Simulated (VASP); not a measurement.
# CoO (R-3m) in VASP: a series of runs

The runs below take CoO through single point, with PBE+U.

All numbers are computed with VASP 6.6.1; they aren't measurements. Logs are shortened: lines on timing, memory, paths and dates and some standing lists are left out, and cuts for length are marked.

### 1 The cell of the first run

Symmetry: R-3m, No. 166, trigonal system. Conventional cell: a = 3.011 Å, b = 3.011 Å, c = 7.320 Å, α = 90.00°, β = 90.00°, γ = 120.00°. Co (site symmetry -3m) has 6 O at 2.12 Å within 2.8 Å. Within 2.8 Å of O (site symmetry -3m) lie 6 Co at 2.12 Å.

### 2 Single point, PBE+U

The input, INCAR:

```
SYSTEM = CoO
PREC = Accurate
ENCUT = 700
EDIFF = 1E-6
ISMEAR = 0
SIGMA = 0.02
LREAL = .False.
LASPH = .True.
NELM = 200
ALGO = Normal
ISIF = 2
LWAVE = .False.
LCHARG = .False.
LMAXMIX = 4
LDAU = .True.
LDAUTYPE = 2
LDAUL = 2 -1
LDAUU = 3.32 0
LDAUJ = 0 0
LDAUPRINT = 1
GGA = PE
NBANDS = 18
GGA_COMPAT = .False.
```

The input, KPOINTS:

```
Automatic mesh
0
Gamma
  12 12 12
  0 0 0
```

The input, POSCAR:

```
CoO
1.0
    1.5054695445      0.8691832468      2.4399269062
   -1.5054695445      0.8691832468      2.4399269062
    0.0000000000     -1.7383664936      2.4399269062
Co O
1 1
Direct
    0.0000000000      0.0000000000      0.0000000000
    0.5000000000      0.5000000000      0.5000000000
```

Potentials or basis: VASP PAW PBE potentials, release 64 (Co_sv, O).

Command:

```console
cat potpaw_PBE.64/Co_sv/POTCAR potpaw_PBE.64/O/POTCAR > POTCAR
mpirun -np 1 vasp_std > vasp.out
```

OUTCAR:

```text
SYSTEM = CoO
   PREC = Accurate
   ENCUT = 700
   EDIFF = 1E-6
   ISMEAR = 0
   LREAL = .False.
   LASPH = .True.
   NELM = 200
   ISIF = 2
   GGA = PE

 ion  position               nearest neighbor table
   1  0.000  0.000  0.000-   2 2.12   2 2.12   2 2.12   2 2.12   2 2.12   2 2.12
   2  0.500  0.500  0.500-   1 2.12   1 2.12   1 2.12   1 2.12   1 2.12   1 2.12

  LATTYP: Found a trigonal (rhomboedric) cell.
 ALAT       =     2.9958573687
 COS(alpha) =     0.4949531368

  Lattice vectors:

 A1 = (   1.5054695445,   0.8691832468,   2.4399269062)
 A2 = (  -1.5054695445,   0.8691832468,   2.4399269062)
 A3 = (   0.0000000000,  -1.7383664936,   2.4399269062)

Analysis of symmetry for initial positions (statically):
=====================================================================
 Subroutine PRICEL returns:
 Original cell was already a primitive cell.

 Routine SETGRP: Setting up the symmetry group for a
 trigonal (rhombohedral) supercell.

 Subroutine GETGRP returns: Found 12 space group operations
 (whereof 12 operations were pure point group operations)
 out of a pool of 12 trial point group operations.

The static configuration has the point symmetry D_3d.

Analysis of symmetry for dynamics (positions and initial velocities):
=====================================================================
 Subroutine PRICEL returns:
 Original cell was already a primitive cell.

 Routine SETGRP: Setting up the symmetry group for a
 trigonal (rhombohedral) supercell.

 Subroutine GETGRP returns: Found 12 space group operations
 (whereof 12 operations were pure point group operations)
 out of a pool of 12 trial point group operations.

The dynamic configuration has the point symmetry D_3d.

 Subroutine INISYM returns: Found 12 space group operations
 (whereof 12 operations are pure point group operations),
 and found     1 'primitive' translations

----------------------------------------------------------------------------------------

                                     Primitive cell

  volume of cell :      19.1563

  direct lattice vectors                    reciprocal lattice vectors
     1.505469544  0.869183247  2.439926906     0.332122295  0.191750896  0.136616114
    -1.505469544  0.869183247  2.439926906    -0.332122295  0.191750896  0.136616114
     0.000000000 -1.738366494  2.439926906     0.000000000 -0.383501793  0.136616114

  length of vectors
     2.995857369  2.995857369  2.995857369     0.407108816  0.407108816  0.407108816

  position of ions in fractional coordinates (direct lattice)
     0.000000000  0.000000000  0.000000000
     0.500000000  0.500000000  0.500000000

  ion indices of the primitive-cell ions
   primitive index   ion index
                 1           1
                 2           2

----------------------------------------------------------------------------------------

 KPOINTS: Automatic mesh

Automatic generation of k-mesh.
 Grid dimensions read from file:
 generate k-points for:   12   12   12

 Generating k-lattice:

  Cartesian coordinates                     Fractional coordinates (reciprocal lattice)
     0.027676858  0.015979241  0.011384676     0.083333333  0.000000000  0.000000000
    -0.027676858  0.015979241  0.011384676     0.000000000  0.083333333  0.000000000
     0.000000000 -0.031958483  0.011384676     0.000000000  0.000000000  0.083333333

  Length of vectors
     0.033925735  0.033925735  0.033925735

  Shift w.r.t. Gamma in fractional coordinates (k-lattice)
     0.000000000  0.000000000  0.000000000

 Subroutine IBZKPT returns following result:
 ===========================================

 Found    189 irreducible k-points:

 Following reciprocal coordinates:
            Coordinates               Weight
  0.000000  0.000000  0.000000      1.000000
  0.083333  0.000000  0.000000      6.000000
  0.166667  0.000000 -0.000000      6.000000
  0.250000 -0.000000  0.000000      6.000000
  0.333333  0.000000  0.000000      6.000000
  0.416667  0.000000  0.000000      6.000000
[... 16 lines left out ...]
  0.500000  0.166667 -0.000000     12.000000
 -0.416667  0.166667 -0.000000     12.000000
 [... further k-points ...]
   k-points           NKPTS =    189   k-points in BZ     NKDIM =    189   number of bands    NBANDS=     18
   number of dos      NEDOS =    301   number of ions     NIONS =      2
   total plane-waves  NPLWV =  21952
   dimension x,y,z NGX =    28 NGY =   28 NGZ =   28
   dimension x,y,z NGXF=    56 NGYF=   56 NGZF=   56
   ions per type =               1   1
   NGX,Y,Z   is equivalent  to a cutoff of  15.54, 15.54, 15.54 a.u.
   NGXF,Y,Z  is equivalent  to a cutoff of  31.08, 31.08, 31.08 a.u.
 SYSTEM =  CoO
   PREC   = accura    normal or accurate (medium, high low for compatibility)
   ISTART =      0    job   : 0-new  1-cont  2-samecut
   ICHARG =      2    charge: 1-file 2-atom 10-const
   ISPIN  =      1    spin polarized calculation?
   LNONCOLLINEAR =      F non collinear calculations
   LSORBIT =      F    spin-orbit coupling
   LASPH  =      T    aspherical Exc in radial PAW
   ENCUT  =  700.0 eV  51.45 Ry    7.17 a.u.   6.46  6.46  6.46*2*pi/ulx,y,z
   NELM   =    200;   NELMIN=  2; NELMDL= -5     # of ELM steps
   EDIFF  = 0.1E-05   stopping-criterion for ELM
   LREAL  =      F    real-space projection
[... 7 lines left out ...]
   TEBEG  =    0.0;   TEEND  =   0.0 temperature during run
   PSTRESS=    0.0 pullay stress
   NELECT =      23.0000    total number of electrons
   NUPDOWN=      -1.0000    fix difference up-down
   EMIN   =  10.00;   EMAX   =-10.00  energy-range for DOS
   EFERMI =   0.00;   METHOD = LEGACY
   ISMEAR =     0;   SIGMA  =   0.02  broadening in eV -4-tet -1-fermi 0-gaus
   EFERMI_NEDOS =   21; number of points for ismear=-14 and -15
   IALGO  =     38    algorithm
   IMIX   =      4    mixing-type and parameters
     AMIX     =   0.40;   BMIX     =  1.00
     AMIX_MAG =   1.60;   BMIX_MAG =  1.00
  volume/ion in A,a.u.               =       9.58        64.64
  Fermi-wavevector in a.u.,A,eV,Ry     =   1.739991  3.288106 41.192569  3.027568
  Thomas-Fermi vector in A             =   2.812726
   LORBIT       =      0    0 simple, 1 ext, 2 COOP (PROOUT), +10 PAW based schemes
 LDA+U is selected, type is set to LDAUTYPE =  2
   angular momentum for each species LDAUL =     2   -1
   U (eV)           for each species LDAUU =   3.3  0.0
   J (eV)           for each species LDAUJ =   0.0  0.0
   GGA     = PE    functional components
   LHFCALC =     F    Hartree Fock is set to
   AEXX    =    0.0000 exact exchange contribution
   IVDW    =     0    specifies the selected vdW correction
   LEPSILON=     F    determine dielectric tensor
   LRPA    =     F    only Hartree local field effects (RPA)
 non-spin polarized calculation
 Gauss-broadening in eV      SIGMA  =   0.02
  energy-cutoff  :      700.00
  volume of cell :       19.16
 maximum number of plane-waves:       845
 NGX is ok and might be reduce to    28

atom =   1  type =  1  l = 2

 onsite density matrix

spin component  1

  0.7218  0.0000  0.0000  0.2632  0.0000
  0.0000  0.5385  0.0000 -0.0000  0.2632
  0.0000  0.0000  0.9087 -0.0000  0.0000
  0.2632 -0.0000 -0.0000  0.5385  0.0000
  0.0000  0.2632  0.0000  0.0000  0.7218

spin component  2

  0.7218  0.0000  0.0000  0.2632  0.0000
  0.0000  0.5385  0.0000 -0.0000  0.2632
  0.0000  0.0000  0.9087 -0.0000  0.0000
  0.2632 -0.0000 -0.0000  0.5385  0.0000
  0.0000  0.2632  0.0000  0.0000  0.7218

 occupancies and eigenvectors

  o =  0.3514  v = -0.5793  0.0000  0.0000  0.8151  0.0000  0.0000  0.0000  0.0000  0.0000  0.0000      0.0000  0.0000  0.0000  0.0000  0.0000  0.0000  0.0000  0.0000  0.0000  0.0000
  o =  0.3514  v =  0.0000  0.0000  0.0000  0.0000  0.0000 -0.5793  0.0000  0.0000  0.8151  0.0000      0.0000  0.0000  0.0000  0.0000  0.0000  0.0000  0.0000  0.0000  0.0000  0.0000
  o =  0.3514  v =  0.0000 -0.8151 -0.0000 -0.0000  0.5793  0.0000  0.0000  0.0000  0.0000  0.0000      0.0000  0.0000  0.0000  0.0000  0.0000  0.0000  0.0000  0.0000  0.0000  0.0000
  o =  0.3514  v =  0.0000  0.0000  0.0000  0.0000  0.0000  0.0000 -0.8151 -0.0000 -0.0000  0.5793      0.0000  0.0000  0.0000  0.0000  0.0000  0.0000  0.0000  0.0000  0.0000  0.0000
  o =  0.9087  v =  0.0000  0.0000  0.0000  0.0000  0.0000  0.0000  0.0000 -1.0000  0.0000  0.0000      0.0000  0.0000  0.0000  0.0000  0.0000  0.0000  0.0000  0.0000  0.0000  0.0000
  o =  0.9087  v =  0.0000  0.0000 -1.0000  0.0000  0.0000  0.0000  0.0000  0.0000  0.0000  0.0000      0.0000  0.0000  0.0000  0.0000  0.0000  0.0000  0.0000  0.0000  0.0000  0.0000
  o =  0.9089  v = -0.8151  0.0000 -0.0000 -0.5793 -0.0000  0.0000  0.0000  0.0000  0.0000  0.0000      0.0000  0.0000  0.0000  0.0000  0.0000  0.0000  0.0000  0.0000  0.0000  0.0000
  o =  0.9089  v =  0.0000  0.0000  0.0000  0.0000  0.0000 -0.8151  0.0000 -0.0000 -0.5793 -0.0000      0.0000  0.0000  0.0000  0.0000  0.0000  0.0000  0.0000  0.0000  0.0000  0.0000
  o =  0.9089  v =  0.0000 -0.5793 -0.0000  0.0000 -0.8151  0.0000  0.0000  0.0000  0.0000  0.0000      0.0000  0.0000  0.0000  0.0000  0.0000  0.0000  0.0000  0.0000  0.0000  0.0000
  o =  0.9089  v =  0.0000  0.0000  0.0000  0.0000  0.0000  0.0000 -0.5793 -0.0000  0.0000 -0.8151      0.0000  0.0000  0.0000  0.0000  0.0000  0.0000  0.0000  0.0000  0.0000  0.0000

 number of electron      23.0000007 magnetization

 Free energy of the ion-electron system (eV)
  ---------------------------------------------------
  ext. energy  EPLUGINS =         0.00000000
  ---------------------------------------------------
  free energy    TOTEN  =       -10.18452077 eV

  energy without entropy =      -10.18398788  energy(sigma->0) =      -10.18425432

 E-fermi :   9.2276     XC(G=0): -12.6996

 val. band max:        9.2192067608   @ k =  -0.4167   0.3333   0.2500
 cond. band min:       9.2363876036   @ k =   0.5000   0.2500   0.1667
 fundamental gap:      0.0171808428
 Fermi energy:         9.2276175967

 k-point     1 :       0.0000    0.0000    0.0000
  band No.  band energies     occupation
      1     -85.7168      2.00000
      2     -49.0192      2.00000
      3     -49.0192      2.00000
      4     -49.0099      2.00000
      5     -11.4419      2.00000
      6       5.6023      2.00000
[... 10 lines left out ...]
     17      27.0932      0.00000
     18      27.2965      0.00000

 k-point     2 :       0.0833    0.0000    0.0000
  band No.  band energies     occupation
      1     -85.7165      2.00000
      2     -49.0215      2.00000
      3     -49.0193      2.00000
      4     -49.0105      2.00000
      5     -11.3714      2.00000
      6       4.9700      2.00000
[... 10 lines left out ...]
     17      27.0948      0.00000
     18      28.0080      0.00000

 k-point     3 :       0.1667    0.0000   -0.0000
  band No.  band energies     occupation
      1     -85.7158      2.00000
      2     -49.0292      2.00000
      3     -49.0203      2.00000
      4     -49.0118      2.00000
      5     -11.1724      2.00000
      6       3.8405      2.00000
[... 10 lines left out ...]
     17      26.3332      0.00000
     18      28.5927      0.00000

 k-point     4 :       0.2500   -0.0000    0.0000
  band No.  band energies     occupation
      1     -85.7148      2.00000
      2     -49.0398      2.00000
      3     -49.0217      2.00000
      4     -49.0136      2.00000
      5     -10.8842      2.00000
      6       2.6782      2.00000
[... 375 lines left out ...]
      4     -49.0200      2.00000
      5     -10.3935      2.00000
      6       1.6684      2.00000
[... 10 lines left out ...]
     17      23.9802      0.00000
     18      28.1361      0.00000

 k-point    23 :       0.5000    0.1667   -0.0000
  band No.  band energies     occupation
      1     -85.7124      2.00000
      2     -49.0565      2.00000
      3     -49.0301      2.00000
      4     -49.0202      2.00000
      5     -10.2261      2.00000
      6       1.2950      2.00000
[... 10 lines left out ...]
     17      23.5645      0.00000
     18      29.2661      0.00000

 k-point    24 :      -0.4167    0.1667   -0.0000
  band No.  band energies     occupation
      1     -85.7124      2.00000
      2     -49.0570      2.00000
      3     -49.0312      2.00000
      4     -49.0193      2.00000
      5     -10.1974      2.00000
      6       1.2294      2.00000
[... 10 lines left out ...]
     17      23.4895      0.00000
     18      30.4721      0.00000

 [... further k-points ...]
[... 5 lines left out ...]
  --------------------------------------------------------------------------------------
  -------------------------------------------------------------------------------------
  Total       -2.1951182     -2.1951182     -2.0493617      0.0000000      0.0000000      0.0000000
  in kB     -183.5934198   -183.5934198   -171.4027574      0.0000000      0.0000000      0.0000000
  external PRESSURE =    -179.5298657 kB  Pullay stress =       0.0000000 kB

 VOLUME and BASIS-vectors are now :
 -----------------------------------------------------------------------------
  energy-cutoff  :      700.00
  volume of cell :       19.16
      direct lattice vectors                 reciprocal lattice vectors
     1.505469544  0.869183247  2.439926906     0.332122295  0.191750896  0.136616114
    -1.505469544  0.869183247  2.439926906    -0.332122295  0.191750896  0.136616114
     0.000000000 -1.738366494  2.439926906     0.000000000 -0.383501793  0.136616114

 POSITION                                       TOTAL-FORCE (eV/Angst)
 -----------------------------------------------------------------------------------
      0.00000      0.00000      0.00000         0.000000     -0.000000     -0.000000
      0.00000      0.00000      3.65989        -0.000000      0.000000      0.000000
 -----------------------------------------------------------------------------------
    total drift:                                0.000000      0.000000      0.000000

  FREE ENERGIE OF THE ION-ELECTRON SYSTEM (eV)
  ---------------------------------------------------
  free  energy   TOTEN  =       -10.1845207669 eV

  energy  without entropy=      -10.1839878786  energy(sigma->0) =      -10.18425432
```

It took 87 s on 1 thread of Intel Xeon Platinum 8488C (Sapphire Rapids), shared host; peak memory 0.23 GiB.

Results:

```
Free energy            : -10.1845 eV
Pressure               : -18.0 GPa
Band gap on the k mesh : zero (an odd number of electrons rules out a gap without spin polarisation)
```

Stress tensor (GPa, compression positive):
```
-18.36   0.00   0.00
  0.00 -18.36   0.00
  0.00   0.00 -17.14
```

Levels at points of the mesh, in eV from the Fermi level:
| k point | band 7 | band 8 | band 9 | band 10 | band 11 | band 12 | band 13 | band 14 | band 15 | band 16 |
| --- | --- | --- | --- | --- | --- | --- | --- | --- | --- | --- |
| (0.00, 0.00, 0.00) | -3.63 | -3.58 | -2.95 | -2.95 | -2.92 | -0.92 | -0.92 | 1.02 | 16.68 | 17.87 |
| (0.50, 0.00, 0.00) | -5.65 | -5.60 | -2.03 | -2.00 | -1.66 | 1.60 | 1.62 | 5.03 | 9.33 | 13.58 |
| (0.50, 0.50, 0.00) | -4.81 | -4.75 | -3.87 | -1.85 | -1.85 | -0.47 | -0.03 | 6.21 | 9.67 | 11.60 |
| (0.50, 0.50, 0.50) | -5.67 | -5.67 | -2.01 | -2.01 | -1.64 | 1.62 | 1.62 | 4.97 | 9.45 | 13.49 |

Eigenvalues of the final occupation matrices:
| site | spin | trace | eigenvalues |
| --- | --- | --- | --- |
| site 1 d | 1 | 3.43 | 0.35 0.35 0.91 0.91 0.91 |
| site 1 d | 2 | 3.43 | 0.35 0.35 0.91 0.91 0.91 |

Caveat: the cell stands under tension; an odd number of electrons without spin polarisation forces a metal; a magnetic or distorted state may lie lower; the run has no spin polarisation; U without spin polarisation on a metal has little footing.

### 3 Single point, PBE+U

This run uses another cell than the first one, of 8.24 Å³/atom.

INCAR is that of step 2.

KPOINTS is that of step 2.

The input, POSCAR:

```
CoO
1.0
    1.4316541767      0.8265659243      2.3202937309
   -1.4316541767      0.8265659243      2.3202937309
    0.0000000000     -1.6531318486      2.3202937309
Co O
1 1
Direct
    0.0000000000      0.0000000000      0.0000000000
    0.5000000000      0.5000000000      0.5000000000
```

Potentials or basis: VASP PAW PBE potentials, release 64 (Co_sv, O).

Command:

```console
cat potpaw_PBE.64/Co_sv/POTCAR potpaw_PBE.64/O/POTCAR > POTCAR
mpirun -np 1 vasp_std > vasp.out
```

It took 97 s on 1 thread of Intel Xeon Platinum 8259CL at 2.50GHz (Skylake/Cascade Lake), shared host; peak memory 0.21 GiB.

It converged, with:

* Free energy: -10.2635 eV
* Pressure: 11.2 GPa
* Band gap on the k mesh: zero (an odd number of electrons rules out a gap without spin polarisation)

Stress tensor (GPa, compression positive):
```
10.73  0.00  0.00
 0.00 10.73  0.00
 0.00  0.00 12.00
```

Levels at points of the mesh, in eV from the Fermi level:
```csv
k point,band 7,band 8,band 9,band 10,band 11,band 12,band 13,band 14,band 15,band 16
"(0.00, 0.00, 0.00)",-4.31,-4.26,-3.39,-3.39,-3.34,-1.27,-1.27,1.89,17.10,19.01
"(0.50, 0.00, 0.00)",-6.80,-6.75,-2.19,-2.15,-1.71,1.92,1.94,5.34,10.79,14.57
"(0.50, 0.50, 0.00)",-5.69,-5.63,-4.64,-1.92,-1.91,-0.70,0.09,7.27,10.65,12.29
"(0.50, 0.50, 0.50)",-6.82,-6.82,-2.15,-2.15,-1.68,1.95,1.95,5.27,10.92,14.48
```

Eigenvalues of the final occupation matrices:
| site | spin | trace | eigenvalues |
| --- | --- | --- | --- |
| site 1 d | 1 | 3.46 | 0.37 0.37 0.91 0.91 0.91 |
| site 1 d | 2 | 3.46 | 0.37 0.37 0.91 0.91 0.91 |

Caveat: the cell stands under pressure; an odd number of electrons without spin polarisation forces a metal; a magnetic or distorted state may lie lower; the run has no spin polarisation; U without spin polarisation on a metal has little footing. Spin polarisation is off, so any magnetic state and its effect on volume and gap are missing.

The gap in the log of VASP goes by the Fermi energy; the results here count the filled bands.